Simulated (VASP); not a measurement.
# PtSe2 (P-3m1) in VASP: notebook, part 2 of 2

VASP 6.6.1. The steps go on from the part before.

## 3. Single point, PBE

This run uses another cell than the first one, of 21.18 Å³/atom.

INCAR

```
SYSTEM = PtSe2
ALGO = Normal
EDIFF = 1E-6
ENCUT = 520
GGA = PE
ISIF = 2
ISMEAR = -1
LASPH = .True.
LCHARG = .True.
LELF = .True.
LREAL = .False.
LVHAR = .True.
LWAVE = .False.
NBANDS = 18
NELM = 100
PREC = Accurate
SIGMA = 0.02
```

KPOINTS

```
k-points
0
Gamma
  12 12 6
  0 0 0
```

POSCAR

```
PtSe2
1.0
    3.7286503679      0.0000000000      0.0000000000
   -1.8643251839      3.2291059405      0.0000000000
    0.0000000000      0.0000000000      5.2771565786
Pt Se
1 2
Direct
    0.0000000000      0.0000000000      0.0000000000
    0.3333333333      0.6666666667      0.2462188989
    0.6666666667      0.3333333333      0.7537811011
```

Potentials or basis: VASP PAW PBE potentials, release 64 (Pt, Se).

Started as:

```
> cat potpaw_PBE.64/Pt/POTCAR potpaw_PBE.64/Se/POTCAR > POTCAR
> mpirun -np 1 vasp_std > vasp.out
```

Wall time 64 s (1 thread of Intel Xeon Platinum 8124M at 3.00GHz (Skylake/Cascade Lake), shared host); peak memory 0.26 GiB.

The run converged. Its results:

* Free energy: -14.2464 eV
* Pressure: 3.8 GPa
* Largest force: 0.173 eV/Å
* Band gap on the k mesh: zero (bands 11 and 12 overlap by 0.16 eV)

Forces in eV/Å, atoms in the order of the input:
```
Pt   0.000  0.000  0.000
Se   0.000  0.000  0.173
Se   0.000  0.000 -0.173
```

Stress tensor (GPa, compression positive):
```
4.33 0.00 0.00
0.00 4.33 0.00
0.00 0.00 2.59
```

Levels at points of the mesh, in eV from the Fermi level:
```csv
k point,band 7,band 8,band 9,band 10,band 11,band 12,band 13,band 14,band 15,band 16
"(0.00, 0.00, 0.00)",-3.94,-2.62,-1.04,-1.04,0.16,1.50,1.50,3.82,3.99,7.34
"(0.50, 0.00, 0.00)",-3.56,-3.41,-3.35,-3.30,-2.96,0.68,2.13,4.60,5.66,7.02
"(0.00, 0.00, 0.50)",-3.96,-2.90,-1.82,-1.37,-1.37,2.15,2.15,4.73,6.05,6.91
"(0.50, 0.00, 0.50)",-3.51,-3.42,-3.15,-2.76,-1.54,1.05,1.46,4.21,4.76,6.87
```

Caveat: the cell stands under pressure; spin-orbit coupling is left out, which moves the levels of the heavy elements.

## 4. Single point, r2SCAN+rVV10

This run uses another cell than the first one, of 21.18 Å³/atom.

POSCAR is that of step 3.

INCAR.step1

```
ALGO = Normal
EDIFF = 1E-4
ENCUT = 520
GGA = PE
ISMEAR = -1
LASPH = T
LCHARG = F
LREAL = F
LWAVE = T
NBANDS = 18
NELM = 80
PREC = Accurate
SIGMA = 0.02
```

INCAR.step2

```
ALGO = Normal
BPARAM = 11.95
CPARAM = 0.0093
EDIFF = 1E-6
ENCUT = 520
ISIF = 2
ISMEAR = -1
ISTART = 1
IVDW_NL = 2
LASPH = T
LCHARG = F
LMIXTAU = T
LREAL = F
LUSE_VDW = T
LWAVE = F
METAGGA = R2SCAN
NBANDS = 18
NELM = 80
PREC = Accurate
SIGMA = 0.02
```

KPOINTS

```
k-points
0
Gamma
  12 12 6
```

Started as:

```
> cat potpaw_PBE.64/Pt/POTCAR potpaw_PBE.64/Se/POTCAR > POTCAR
> cp INCAR.step1 INCAR
> mpirun -np 1 vasp_std > vasp.out
> cp INCAR.step2 INCAR
> mpirun -np 1 vasp_std > vasp.out
```

It took 5.3 min on 1 thread of Intel Xeon Platinum 8124M at 3.00GHz (Skylake/Cascade Lake), shared host; peak memory 0.38 GiB.

It converged, with:

| Property | Result |
| --- | --- |
| Free energy | -81.0136 eV |
| Pressure | 0.5 GPa |
| Largest force | 0.038 eV/Å |
| Band gap on the k mesh | zero (bands 11 and 12 overlap by 0.07 eV) |

Forces in eV/Å, atoms in the order of the input:
```
Pt   0.000  0.000  0.000
Se   0.000  0.000  0.038
Se   0.000  0.000 -0.038
```

Stress tensor (GPa, compression positive):
```
0.51 0.00 0.00
0.00 0.51 0.00
0.00 0.00 0.37
```

Levels at points of the mesh, in eV from the Fermi level:
```
           k point  band 9  band 10  band 11  band 12  band 13  band 14
(0.00, 0.00, 0.00)   -1.18    -1.18     0.10     1.54     1.54     4.17
(0.50, 0.00, 0.00)   -3.59    -3.51    -3.14     0.73     2.19     4.83
(0.00, 0.00, 0.50)   -1.91    -1.52    -1.52     2.20     2.20     5.11
(0.50, 0.00, 0.50)   -3.40    -2.95    -1.66     1.08     1.56     4.47
```

Caveat: the PAW data sets were made with another functional, which shifts forces and pressure a little; spin-orbit coupling is left out, which moves the levels of the heavy elements.

## 5. Single point, r2SCAN

This run uses another cell than the first one, of 21.18 Å³/atom.

POSCAR is that of step 4.

INCAR.step1

```
SYSTEM = PtSe2
PREC     = Accurate       ! precision mode
ENCUT    = 520            ! plane-wave cutoff, eV
ISMEAR   = -1             ! smearing method
SIGMA    = 0.02           ! smearing width, eV
LREAL    = .FALSE.        ! projectors in reciprocal space
LASPH    = .TRUE.         ! aspherical terms in the spheres
NELM     = 100            ! most SCF steps
NBANDS   = 18             ! bands
GGA      = PE             ! functional
ALGO     = Normal         ! electronic algorithm
EDIFF    = 1E-4           ! SCF threshold, eV
LWAVE    = .TRUE.         ! write WAVECAR
LCHARG   = .FALSE.        ! write CHGCAR
```

INCAR.step2

```
SYSTEM = PtSe2
PREC     = Accurate       ! precision mode
ENCUT    = 520            ! plane-wave cutoff, eV
EDIFF    = 1E-6           ! SCF threshold, eV
ISMEAR   = -1             ! smearing method
SIGMA    = 0.02           ! smearing width, eV
LREAL    = .FALSE.        ! projectors in reciprocal space
LASPH    = .TRUE.         ! aspherical terms in the spheres
NELM     = 100            ! most SCF steps
ALGO     = Normal         ! electronic algorithm
ISIF     = 2              ! what is computed and relaxed
LWAVE    = .FALSE.        ! write WAVECAR
LCHARG   = .FALSE.        ! write CHGCAR
METAGGA  = R2SCAN         ! meta-GGA
LMIXTAU  = .TRUE.       
NBANDS   = 18             ! bands
ISTART   = 1
```

KPOINTS

```
Automatic mesh
0
G
  12 12 6
  0 0 0
```

Started as:

```
> cat potpaw_PBE.64/Pt/POTCAR potpaw_PBE.64/Se/POTCAR > POTCAR
> cp INCAR.step1 INCAR
> mpirun -np 1 vasp_std > vasp.out
> cp INCAR.step2 INCAR
> mpirun -np 1 vasp_std > vasp.out
```

It took 4.4 min on 1 thread of Intel Xeon Platinum 8124M at 3.00GHz (Skylake/Cascade Lake), shared host; peak memory 0.26 GiB.

The run converged. Its results:

```
Free energy            : -81.4720 eV
Pressure               : 1.4 GPa
Largest force          : 0.019 eV/Å
Band gap on the k mesh : zero (bands 11 and 12 overlap by 0.05 eV)
```

Forces on the atoms (eV/Å):
```
Pt   0.000  0.000  0.000
Se   0.000  0.000 -0.019
Se   0.000  0.000  0.019
```

Levels at points of the mesh, in eV from the Fermi level:
| k point | band 9 | band 10 | band 11 | band 12 | band 13 | band 14 |
| --- | --- | --- | --- | --- | --- | --- |
| (0.00, 0.00, 0.00) | -1.19 | -1.19 | 0.09 | 1.53 | 1.53 | 4.22 |
| (0.50, 0.00, 0.00) | -3.60 | -3.51 | -3.14 | 0.74 | 2.18 | 4.84 |
| (0.00, 0.00, 0.50) | -1.92 | -1.53 | -1.53 | 2.19 | 2.19 | 5.14 |
| (0.50, 0.00, 0.50) | -3.40 | -2.95 | -1.67 | 1.08 | 1.55 | 4.48 |

Caveat: the PAW data sets were made with another functional, which shifts forces and pressure a little; spin-orbit coupling is left out, which moves the levels of the heavy elements.

## 6. Relaxation of cell and atoms, PBE+D3(BJ)

This run uses another cell than the first one, of 26.14 Å³/atom.

INCAR

```
PREC = Accurate
ENCUT = 600
EDIFF = 1E-6
ISMEAR = -1
SIGMA = 0.02
LREAL = False
LASPH = True
NELM = 100
ALGO = Normal
ISIF = 3
LWAVE = False
LCHARG = False
GGA = PE
IVDW = 12
IBRION = 2
NSW = 80
EDIFFG = -0.005
```

KPOINTS

```
Automatic mesh
0
Gamma
  12 12 4
```

POSCAR

```
PtSe2
1.0
    3.8527425800      0.0000000000      0.0000000000
   -1.9263712900      3.3365729485      0.0000000000
    0.0000000000      0.0000000000      6.1010316460
Pt Se
1 2
Direct
    0.0000000000      0.0000000000      0.0000000000
    0.3333333333      0.6666666667      0.2565985417
    0.6666666667      0.3333333333      0.7434014583
```

Potentials or basis: VASP PAW PBE potentials, release 64 (Pt, Se).

Started as:

```
> cat potpaw_PBE.64/Pt/POTCAR potpaw_PBE.64/Se/POTCAR > POTCAR
> mpirun -np 1 vasp_std > vasp.out
```

Run time: 11 min. Hardware: 1 thread of Intel Xeon Platinum 8124M at 3.00GHz (Skylake/Cascade Lake), shared host; peak memory 0.31 GiB.

The run converged. Its results:

| Property | Result |
| --- | --- |
| Free energy | -15.6654 eV |
| Relaxed volume | 19.81 Å³/atom |
| Relaxed cell | a = 3.772 Å, b = 3.772 Å, c = 4.822 Å, α = 90.00°, β = 90.00°, γ = 120.00° |
| Space group after relaxing (to 0.1 Å) | P-3m1 (No. 164) |
| Energy gained by relaxing | 378.9 meV/atom |
| Ionic steps | 21 |
| Pressure after relaxing | 0.0 GPa |
| Band gap on the k mesh | zero (bands 11 and 12 overlap by 0.82 eV) |
| Dispersion energy per atom | -0.490 eV |

The path:
```csv
step,energy change (eV),largest force (eV/Å),pressure (GPa),volume (Å³)
1,0.0000,2.3178,-15.15,78.43
2,0.2880,3.8147,40.85,53.56
3,-0.9796,0.4240,-0.44,64.74
4,-0.9821,0.3205,0.46,64.31
5,-0.9823,0.2555,1.02,64.05
6,-1.0431,0.0422,0.41,64.38
7,-1.0721,0.2347,-0.38,64.70
8,-1.0723,0.2519,-0.43,64.72
9,-1.0822,0.2458,-0.42,64.14
10,-1.1087,0.2303,-0.25,62.38
11,-1.1332,0.1455,0.99,58.81
12,-1.1142,0.3871,-3.01,59.77
13,-1.1345,0.0318,0.14,59.00
14,-1.1363,0.0028,0.05,59.16
15,-1.1367,0.0283,0.00,59.27
16,-1.1367,0.0315,-0.02,59.29
17,-1.1367,0.0301,-0.01,59.28
18,-1.1367,0.0018,0.14,59.28
19,-1.1367,0.0046,0.14,59.28
20,-1.1368,0.0022,0.07,59.35
21,-1.1368,0.0005,-0.01,59.42
```

Final structure:
```
Pt Se
1.0
     3.77205    0.00000    0.00000
    -1.88603    3.26669    0.00000
     0.00000    0.00000    4.82190
Pt Se
1 2
Direct
  0.00000 0.00000 0.00000
  0.33333 0.66667 0.26536
  0.66667 0.33333 0.73464
```

Levels at points of the mesh, in eV from the Fermi level:
| k point | band 8 | band 9 | band 10 | band 11 | band 12 | band 13 | band 14 | band 15 |
| --- | --- | --- | --- | --- | --- | --- | --- | --- |
| (0.00, 0.00, 0.00) | -2.49 | -1.02 | -1.02 | 0.77 | 1.06 | 1.06 | 3.35 | 4.09 |
| (0.50, 0.00, 0.00) | -3.71 | -3.34 | -3.27 | -2.93 | 0.49 | 2.48 | 5.01 | 6.11 |
| (0.00, 0.00, 0.50) | -2.91 | -1.73 | -1.73 | -1.72 | 2.31 | 2.31 | 4.98 | 6.51 |
| (0.50, 0.00, 0.50) | -3.36 | -3.09 | -2.61 | -1.11 | 0.60 | 1.45 | 4.91 | 4.91 |

Caveat: the volume moved by over 15 % at a fixed basis, so the end points are rough; spin-orbit coupling is left out, which moves the levels of the heavy elements.

## 7. Overview

```tsv
task	level	cell	k mesh	cutoff (eV)	gap on the mesh (eV)	pressure (GPa)	largest force (eV/Å)
single point	PBE+D3(BJ)	a = 3.772, b = 3.772, c = 4.827 Å, angles 90.0, 90.0, 120.0°, 3 atoms, atomic positions A	12 × 12 × 4	520	none	0.0	0.01
single point	PBE	a = 3.729, b = 3.729, c = 5.277 Å, angles 90.0, 90.0, 120.0°, 3 atoms, atomic positions B	12 × 12 × 6	520	none	3.8	0.17
single point	r2SCAN+rVV10	a = 3.729, b = 3.729, c = 5.277 Å, angles 90.0, 90.0, 120.0°, 3 atoms, atomic positions B	12 × 12 × 6	520	none	0.5	0.04
single point	r2SCAN	a = 3.729, b = 3.729, c = 5.277 Å, angles 90.0, 90.0, 120.0°, 3 atoms, atomic positions B	12 × 12 × 6	520	none	1.4	0.02
relaxation of cell and atoms	PBE+D3(BJ)	relaxed from a = 3.853, b = 3.853, c = 6.101 Å, angles 90.0, 90.0, 120.0°, 3 atoms, atomic positions C	12 × 12 × 4	600	none	0.0	-
```

Alike in all rows: potentials or basis VASP PAW PBE potentials, release 64 (Pt, Se); no spin polarisation; smearing fermi-dirac 0.02 eV.

Caveats: spin-orbit coupling is left out, which moves the levels of the heavy elements; the PAW data sets were made with another functional, which shifts forces and pressure a little (at least some runs); the cell stands under pressure (at least some runs); the volume moved by over 15 % at a fixed basis, so the end points are rough (at least some runs).

Total energies depend on the potentials used, so only differences within one code and one set of settings carry meaning.
